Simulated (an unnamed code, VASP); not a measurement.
# MgGe3N: VASP beside the unnamed code

```
Mg Ge N
1.0
     3.57792    0.00000    0.00000
    -1.78896    3.09857    0.00000
     0.00000    0.00000    8.42914
Mg Ge N
1 3 1
Direct
  0.00000 0.00000 0.02664
  0.33333 0.66667 0.30846
  0.66667 0.33333 0.51027
  0.00000 0.00000 0.69273
  0.33333 0.66667 0.09291
```

Alike in both runs: task single point; functional r2SCAN; k mesh 12 × 12 × 4; occupations gaussian, width 0.1 eV; no spin polarisation.

```csv
,VASP,unnamed code
version,VASP 6.6.1,unnamed code
potentials or method,"VASP PAW PBE potentials, release 64 (Mg, Ge_d, N)","scalar-relativistic, plane waves, PAW"
plane-wave cutoff (eV),520,500
valence electrons in the cell,49,57
```

```csv
,VASP,unnamed code,unnamed code less VASP
gap on the k mesh at the Fermi level (eV),none,none,-
pressure (GPa),-2.5,-2.4,+0.12
"traceless stress, the component that is largest in VASP (GPa)",-1.65,-1.86,-0.206
rms of the force components (eV/Å),0.133,0.161,+0.0283
```

VASP's potentials were made for PBE, not for r2SCAN. Atom by atom the forces differ by 0.035 eV/Å (rms over components). A gap of «none» marks a metal or a gap that the smearing closes. VASP's potentials hold 49 valence electrons a cell and the unnamed code's 57, so a difference there can come from the potentials and not from the codes.

Time and hardware:

- unnamed code: 5.5 min of wall time on 1 thread of an Intel Xeon at 2.5 GHz (Skylake/Cascade Lake), started by `dft run input.yaml --threads 1 --pin off --max-ram 2560MiB --backend cpu --events-out ev --progress --plain --runs-dir out`.

Each run was timed once on a shared host, so it is rough. A run may also have computed things that aren't shown. The unnamed code was a development build. These times show the scale of the cost.
